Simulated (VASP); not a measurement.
# InP in VASP: notebook, part 2 of 2

VASP 6.6.1. Earlier steps stand in the parts before.

### Step 3. Relaxation of cell and atoms, rSCAN (27.68 Å³/atom)

This run uses another cell than the first one, of 27.68 Å³/atom.

The input, POSCAR:

```
InP
1.0
    0.0000000000      3.0250968783      3.0250968783
    3.0250968783      0.0000000000      3.0250968783
    3.0250968783      3.0250968783      0.0000000000
In P
1 1
Direct
    0.0000000000      0.0000000000      0.0000000000
    0.7500000000      0.7500000000      0.7500000000
```

The input, INCAR.step1:

```
SYSTEM = InP
ALGO = Normal ; EDIFF = 1E-6
EDIFFG = -0.005 ; EFERMI = MIDGAP
ENCUT = 380 ; GGA_COMPAT = .False.
IBRION = 2 ; ISIF = 3
ISMEAR = 0 ; KPAR = 2
LASPH = .True. ; LCHARG = .False.
LMIXTAU = .True. ; LREAL = .False.
LWAVE = .False. ; METAGGA = RSCAN
NELM = 120 ; NELMIN = 4
NSW = 80 ; POTIM = 0.5
PREC = Accurate ; SIGMA = 0.03
```

The input, INCAR.step3:

```
SYSTEM = InP
ALGO = Normal ; EDIFF = 1E-6
EFERMI = MIDGAP ; ENCUT = 380
GGA_COMPAT = .False. ; ISIF = 2
ISMEAR = 0 ; KPAR = 2
LASPH = .True. ; LCHARG = .False.
LMIXTAU = .True. ; LREAL = .False.
LWAVE = .False. ; METAGGA = RSCAN
NELM = 120 ; PREC = Accurate
SIGMA = 0.03
```

The input, KPOINTS:

```
Automatic mesh
0
Gamma
  5 5 5
  0 0 0
```

Potentials or basis: VASP PAW PBE potentials, release 64 (In_d, P).

Started as:

```bash
$ cat potpaw_PBE.64/In_d/POTCAR potpaw_PBE.64/P/POTCAR > POTCAR
$ cp INCAR.step1 INCAR
$ cp POSCAR.step1 POSCAR
$ mpirun -np 2 vasp_std > vasp.out
$ cp CONTCAR POSCAR
$ mpirun -np 2 vasp_std > vasp.out
$ cp CONTCAR POSCAR
$ cp INCAR.step3 INCAR
$ mpirun -np 2 vasp_std > vasp.out
```

OUTCAR:

```text
SYSTEM = InP
   EDIFF = 1E-6
   EFERMI = MIDGAP
   ENCUT = 380
   ISIF = 2
   ISMEAR = 0
   LASPH = .True.
   LREAL = .False.
   METAGGA = RSCAN
   NELM = 120
   PREC = Accurate

 Found     10 irreducible k-points:

 Following reciprocal coordinates:
            Coordinates               Weight
  0.000000  0.000000  0.000000      1.000000
  0.200000  0.000000  0.000000      8.000000
  0.400000  0.000000  0.000000      8.000000
  0.200000  0.200000  0.000000      6.000000
  0.400000  0.200000  0.000000     24.000000
[... 179 lines left out ...]

  FORCE on cell =-STRESS in cart. coord.  units (eV):
  Direction    XX          YY          ZZ          XY          YZ          ZX
  --------------------------------------------------------------------------------------
  -------------------------------------------------------------------------------------
  Total       -0.0053991     -0.0053991     -0.0053991      0.0000000      0.0000000     -0.0000000
  in kB       -0.1685228     -0.1685228     -0.1685228      0.0000000      0.0000000     -0.0000000
  external PRESSURE =      -0.1685228 kB  Pullay stress =       0.0000000 kB

 VOLUME and BASIS-vectors are now :
 -----------------------------------------------------------------------------
  energy-cutoff  :      380.00
  volume of cell :       51.33
      direct lattice vectors                 reciprocal lattice vectors
     0.000000000  2.949729369  2.949729369    -0.169507076  0.169507076  0.169507076
     2.949729369  0.000000000  2.949729369     0.169507076 -0.169507076  0.169507076
     2.949729369  2.949729369  0.000000000     0.169507076  0.169507076 -0.169507076

 POSITION                                       TOTAL-FORCE (eV/Angst)
 -----------------------------------------------------------------------------------
      0.00000      0.00000      0.00000         0.000000      0.000000      0.000000
      4.42459      4.42459      4.42459        -0.000000     -0.000000     -0.000000
 -----------------------------------------------------------------------------------
    total drift:                               -0.000000     -0.000000     -0.000000

  FREE ENERGIE OF THE ION-ELECTRON SYSTEM (eV)
  ---------------------------------------------------
  free  energy   TOTEN  =       -52.6791484238 eV

  energy  without entropy=      -52.6791484238  energy(sigma->0) =      -52.67914842
```

OUTCAR.step1:

```text
SYSTEM = InP
   EDIFF = 1E-6
   EDIFFG = -0.005
   EFERMI = MIDGAP
   ENCUT = 380
   IBRION = 2
   ISIF = 3
   ISMEAR = 0
   LASPH = .True.
[... 393 lines left out ...]
  -------------------------------------------------------------------------------------
  Total       -0.0057235     -0.0057235     -0.0057235      0.0000000      0.0000000     -0.0000000
  in kB       -0.1786463     -0.1786463     -0.1786463      0.0000000      0.0000000     -0.0000000
  external PRESSURE =      -0.1786463 kB  Pullay stress =       0.0000000 kB
[... 17 lines left out ...]
  FREE ENERGIE OF THE ION-ELECTRON SYSTEM (eV)
  ---------------------------------------------------
  free  energy   TOTEN  =       -52.6813431565 eV

  energy  without entropy=      -52.6813431565  energy(sigma->0) =      -52.68134316

 reached required accuracy - stopping structural energy minimisation
```

OUTCAR.step2:

```text
SYSTEM = InP
   EDIFF = 1E-6
   EDIFFG = -0.005
   EFERMI = MIDGAP
   ENCUT = 380
   IBRION = 2
   ISIF = 3
[... 219 lines left out ...]
      0.00000      0.00000      0.00000         0.000000      0.000000      0.000000
      4.42459      4.42459      4.42459        -0.000000     -0.000000     -0.000000
 -----------------------------------------------------------------------------------
    total drift:                               -0.000000     -0.000000     -0.000000

  FREE ENERGIE OF THE ION-ELECTRON SYSTEM (eV)
  ---------------------------------------------------
  free  energy   TOTEN  =       -52.6791484238 eV

  energy  without entropy=      -52.6791484238  energy(sigma->0) =      -52.67914842

 reached required accuracy - stopping structural energy minimisation
```

Wall time 3.1 min (2 MPI ranks of Intel Xeon Platinum 8259CL at 2.50GHz (Skylake/Cascade Lake), shared host); peak memory 0.15 GiB.

Results:

```yaml
Free_energy: -52.6791 eV
Relaxed_volume: 25.67 Å³/atom
Relaxed_cell: a = 4.172 Å, b = 4.172 Å, c = 4.172 Å, α = 60.00°, β = 60.00°, γ = 60.00°
Space_group_after_relaxing_to_0.1_Å: F-43m (No. 216)
Energy_gained_by_relaxing: 28.9 meV/atom
Ionic_steps: 14
Pressure_after_relaxing: 0.0 GPa
Band_gap_on_the_k_mesh: 1.02 eV
```

Step by step:
| step | energy change (eV) | largest force (eV/Å) | pressure (GPa) | volume (Å³) |
| --- | --- | --- | --- | --- |
| 1 | 0.0000 | 0.0000 | -4.37 | 55.37 |
| 2 | -0.0453 | 0.0000 | 2.73 | 49.53 |
| 3 | -0.0600 | 0.0000 | 0.03 | 51.32 |
| 4 | -0.0599 | 0.0000 | -0.13 | 51.40 |
| 5 | -0.0599 | 0.0000 | -0.10 | 51.39 |
| 6 | -0.0599 | 0.0000 | -0.08 | 51.38 |
| 7 | -0.0599 | 0.0000 | -0.09 | 51.38 |
| 8 | -0.0599 | 0.0000 | -0.09 | 51.38 |
| 9 | -0.0599 | 0.0000 | -0.08 | 51.38 |
| 10 | -0.0599 | 0.0000 | -0.08 | 51.37 |
| 11 | -0.0600 | 0.0000 | -0.07 | 51.37 |
| 12 | -0.0600 | 0.0000 | -0.05 | 51.36 |
| 13 | -0.0600 | 0.0000 | -0.02 | 51.33 |
| 14 | -0.0578 | 0.0000 | -0.02 | 51.33 |

Final structure:
```cif
data_structure
_symmetry_space_group_name_H-M 'P 1'
_symmetry_Int_Tables_number 1
_cell_length_a 4.1715
_cell_length_b 4.1715
_cell_length_c 4.1715
_cell_angle_alpha 60.000
_cell_angle_beta 60.000
_cell_angle_gamma 60.000
_cell_volume 51.33
loop_
_atom_site_label
_atom_site_type_symbol
_atom_site_fract_x
_atom_site_fract_y
_atom_site_fract_z
_atom_site_occupancy
In1 In 0.00000 0.00000 0.00000 1
P1 P 0.75000 0.75000 0.75000 1
```

Caveat: the PAW data sets were made with another functional, which shifts forces and pressure a little; spin-orbit coupling is left out, which moves the levels of the heavy elements.

### Step 4. Relaxation of cell and atoms, rSCAN (27.68 Å³/atom)

This run uses another cell than the first one, of 27.68 Å³/atom.

POSCAR is that of step 3.

Edit INCAR.step1 of step 3 so:

```diff
@@ -1,5 +1,5 @@
 SYSTEM = InP
-ALGO = Normal ; EDIFF = 1E-6
-EDIFFG = -0.005 ; EFERMI = MIDGAP
-ENCUT = 380 ; GGA_COMPAT = .False.
+ALGO = Normal ; EDIFF = 1E-7
+EDIFFG = -0.002 ; EFERMI = MIDGAP
+ENCUT = 680 ; GGA_COMPAT = .False.
 IBRION = 2 ; ISIF = 3
```

The input, INCAR.step4:

```
SYSTEM = InP
ALGO = Normal ; EDIFF = 1E-7
EFERMI = MIDGAP ; ENCUT = 680
GGA_COMPAT = .False. ; ISIF = 2
ISMEAR = 0 ; KPAR = 2
LASPH = .True. ; LCHARG = .False.
LMIXTAU = .True. ; LREAL = .False.
LWAVE = .False. ; METAGGA = RSCAN
NELM = 120 ; PREC = Accurate
SIGMA = 0.03
```

The input, KPOINTS:

```
Automatic mesh
0
Gamma
  8 8 8
  0 0 0
```

Started as:

```bash
$ cat potpaw_PBE.64/In_d/POTCAR potpaw_PBE.64/P/POTCAR > POTCAR
$ cp INCAR.step1 INCAR
$ cp POSCAR.step1 POSCAR
$ mpirun -np 2 vasp_std > vasp.out
$ cp CONTCAR POSCAR
$ mpirun -np 2 vasp_std > vasp.out
$ cp CONTCAR POSCAR
$ mpirun -np 2 vasp_std > vasp.out
$ cp CONTCAR POSCAR
$ cp INCAR.step4 INCAR
$ mpirun -np 2 vasp_std > vasp.out
```

Run time: 6.5 min. Hardware: 2 MPI ranks of Intel Xeon Platinum 8259CL at 2.50GHz (Skylake/Cascade Lake), shared host; peak memory 0.24 GiB.

It converged, with:

```yaml
Free_energy: -52.7116 eV
Relaxed_volume: 25.67 Å³/atom
Relaxed_cell: a = 4.172 Å, b = 4.172 Å, c = 4.172 Å, α = 60.00°, β = 60.00°, γ = 60.00°
Space_group_after_relaxing_to_0.1_Å: F-43m (No. 216)
Energy_gained_by_relaxing: 29.1 meV/atom
Ionic_steps: 5
Pressure_after_relaxing: 0.0 GPa
Band_gap_on_the_k_mesh: 1.02 eV
```

The path:
| step | energy change (eV) | largest force (eV/Å) | pressure (GPa) | volume (Å³) |
| --- | --- | --- | --- | --- |
| 1 | 0.0000 | 0.0000 | -4.33 | 55.37 |
| 2 | -0.0446 | 0.0000 | 2.61 | 49.59 |
| 3 | -0.0584 | 0.0000 | 0.00 | 51.35 |
| 4 | -0.0583 | 0.0000 | 0.00 | 51.35 |
| 5 | -0.0583 | 0.0000 | 0.00 | 51.35 |

Final structure:
```cif
data_structure
_symmetry_space_group_name_H-M 'P 1'
_symmetry_Int_Tables_number 1
_cell_length_a 4.1720
_cell_length_b 4.1720
_cell_length_c 4.1720
_cell_angle_alpha 60.000
_cell_angle_beta 60.000
_cell_angle_gamma 60.000
_cell_volume 51.35
loop_
_atom_site_label
_atom_site_type_symbol
_atom_site_fract_x
_atom_site_fract_y
_atom_site_fract_z
_atom_site_occupancy
In1 In 0.00000 0.00000 0.00000 1
P1 P 0.75000 0.75000 0.75000 1
```

Levels at points of the mesh, in eV from the valence-band top:
| k point | band 6 | band 7 | band 8 | band 9 | band 10 | band 11 | band 12 | band 13 |
| --- | --- | --- | --- | --- | --- | --- | --- | --- |
| (0.00, 0.00, 0.00) | -11.85 | 0.00 | 0.00 | 0.00 | 1.02 | 4.44 | 4.44 | 4.44 |
| (0.50, 0.00, 0.00) | -10.12 | -5.77 | -0.98 | -0.98 | 1.79 | 5.15 | 5.15 | 7.49 |
| (0.50, 0.50, 0.00) | -9.46 | -5.78 | -2.34 | -2.34 | 2.03 | 2.54 | 9.73 | 10.15 |

Caveat: the PAW data sets were made with another functional, which shifts forces and pressure a little; spin-orbit coupling is left out, which moves the levels of the heavy elements.

### Step 5. Single point, PBE (atoms moved at random)

The input, INCAR:

```
SYSTEM = InP
PREC = Accurate ; ENCUT = 520
EDIFF = 1E-7 ; ISMEAR = 0
SIGMA = 0.02 ; LREAL = .False.
LASPH = .True. ; ALGO = Normal
NELM = 100 ; ISIF = 2
LWAVE = .False. ; LCHARG = .False.
```

The input, KPOINTS:

```
k-points
0
Gamma
  7 7 7
```

The input, POSCAR:

```
InP
1.0
    0.0000000000      2.9305000000      2.9305000000
    2.9305000000      0.0000000000      2.9305000000
    2.9305000000      2.9305000000      0.0000000000
In P
1 1
Direct
   -0.0043610000      0.0000520000     -0.0022090000
    0.7491180000      0.7445280000      0.7509750000
```

Started as:

```bash
$ cat potpaw_PBE.64/In_d/POTCAR potpaw_PBE.64/P/POTCAR > POTCAR
$ mpirun -np 1 vasp_std > vasp.out
```

It took 64 s on 1 thread of AMD EPYC 9R45 (Zen 5), shared host; peak memory 0.23 GiB.

The run converged. Its results:

| Quantity | Value |
| --- | --- |
| Free energy | -8.3760 eV |
| Pressure | 3.3 GPa |
| Largest force | 0.180 eV/Å |
| Band gap on the k mesh | 0.68 eV |

Forces on the atoms (eV/Å):
```
In  -0.059  0.161 -0.052
P    0.059 -0.161  0.052
```

Stress tensor (GPa, compression positive):
```
 3.29 -0.18  0.54
-0.18  3.28 -0.20
 0.54 -0.20  3.29
```

Levels at points of the mesh, in eV from the valence-band top:
| k point | band 6 | band 7 | band 8 | band 9 | band 10 | band 11 | band 12 | band 13 |
| --- | --- | --- | --- | --- | --- | --- | --- | --- |
| (0.00, 0.00, 0.00) | -11.55 | -0.08 | -0.03 | 0.00 | 0.68 | 4.03 | 4.05 | 4.08 |

Caveat: the cell differs from its parent crystal (atoms moved at random); the cell stands under pressure; spin-orbit coupling is left out, which moves the levels of the heavy elements.

### Step 6. Single point, PBE exchange alone

The input, INCAR:

```
SYSTEM = InP
PREC = Accurate
ENCUT = 500
EDIFF = 1E-6
ISMEAR = 0
SIGMA = 0.01
LREAL = .FALSE.
LASPH = .TRUE.
NELM = 120
ALGO = Normal
ISIF = 2
LWAVE = .FALSE.
LCHARG = .TRUE.
GGA = PE
ALDAC = 0.0
AGGAC = 0.0
LELF = .TRUE.
LVHAR = .TRUE.
NBANDS = 16
GGA_COMPAT = .FALSE.
```

The input, KPOINTS:

```
regular mesh
0
G
  8 8 8
  0 0 0
```

The input, POSCAR:

```
InP
1.0
    0.0000000000      2.9305000000      2.9305000000
    2.9305000000      0.0000000000      2.9305000000
    2.9305000000      2.9305000000      0.0000000000
In P
1 1
Direct
    0.0000000000      0.0000000000      0.0000000000
    0.2500000000      0.2500000000      0.2500000000
```

Potentials or basis: VASP PAW PBE potentials, release 64 (In_d, P).

Started as:

```bash
$ cat potpaw_PBE.64/In_d/POTCAR potpaw_PBE.64/P/POTCAR > POTCAR
$ mpirun -np 1 vasp_std > vasp.out
```

Wall time 11 s (1 thread of Intel Xeon 6975P-C (Granite Rapids), shared host); peak memory 0.17 GiB.

The run converged. Its results:

| Property | Result |
| --- | --- |
| Free energy | -5.5822 eV |
| Pressure | 12.3 GPa |
| Band gap on the k mesh | 0.69 eV |

Levels at points of the mesh, in eV from the valence-band top:
```tsv
k point	band 6	band 7	band 8	band 9	band 10	band 11	band 12	band 13
(0.00, 0.00, 0.00)	-11.51	0.00	0.00	0.00	0.69	4.11	4.11	4.11
(0.50, 0.00, 0.00)	-9.80	-5.70	-0.97	-0.97	1.52	4.86	4.86	7.26
(0.50, 0.50, 0.00)	-9.15	-5.75	-2.30	-2.30	1.89	2.34	9.27	9.57
```

Caveat: the cell stands under pressure; spin-orbit coupling is left out, which moves the levels of the heavy elements.

### Step 7. Overview

| task | level | cell | k mesh | cutoff (eV) | smearing | dipole correction | grid for exact exchange (PRECFOCK) | share of exact exchange | tolerance level | purpose | gap on the mesh (eV) | pressure (GPa) | relaxed volume (Å³/atom) |
| --- | --- | --- | --- | --- | --- | --- | --- | --- | --- | --- | --- | --- | --- |
| single point | r2SCANh | a = 4.144 Å, angles 60.0°, 2 atoms, atomic positions A | 5 × 5 × 5 | 520 | fermi-dirac 0.1 eV | no | Normal | 0.1 | - | - | 1.67 | 1.1 | - |
| relaxation of cell and atoms | rSCAN | relaxed from a = 4.278 Å, angles 60.0°, 2 atoms, atomic positions A | 5 × 5 × 5 | 380 | gaussian 0.03 eV | - | - | - | standard | cell | 1.02 | 0.0 | 25.67 |
| relaxation of cell and atoms | rSCAN | relaxed from a = 4.278 Å, angles 60.0°, 2 atoms, atomic positions A | 8 × 8 × 8 | 680 | gaussian 0.03 eV | - | - | - | standard | cell | 1.02 | 0.0 | 25.67 |
| single point | PBE | a = 4.144 Å, angles 60.0°, 2 atoms, atomic positions B | 7 × 7 × 7 | 520 | gaussian 0.02 eV | - | - | - | - | - | 0.68 | 3.3 | - |
| single point | PBE exchange alone | a = 4.144 Å, angles 60.0°, 2 atoms, atomic positions A | 8 × 8 × 8 | 500 | gaussian 0.01 eV | no | - | - | - | - | 0.69 | 12.3 | - |

Alike in all rows: potentials or basis VASP PAW PBE potentials, release 64 (In_d, P); no spin polarisation.

Caveats: spin-orbit coupling is left out, which moves the levels of the heavy elements; the PAW data sets were made with another functional, which shifts forces and pressure a little (at least some runs); the cell stands under pressure (at least some runs).

Total energies depend on the potentials used, so only differences within one code and one set of settings carry meaning.
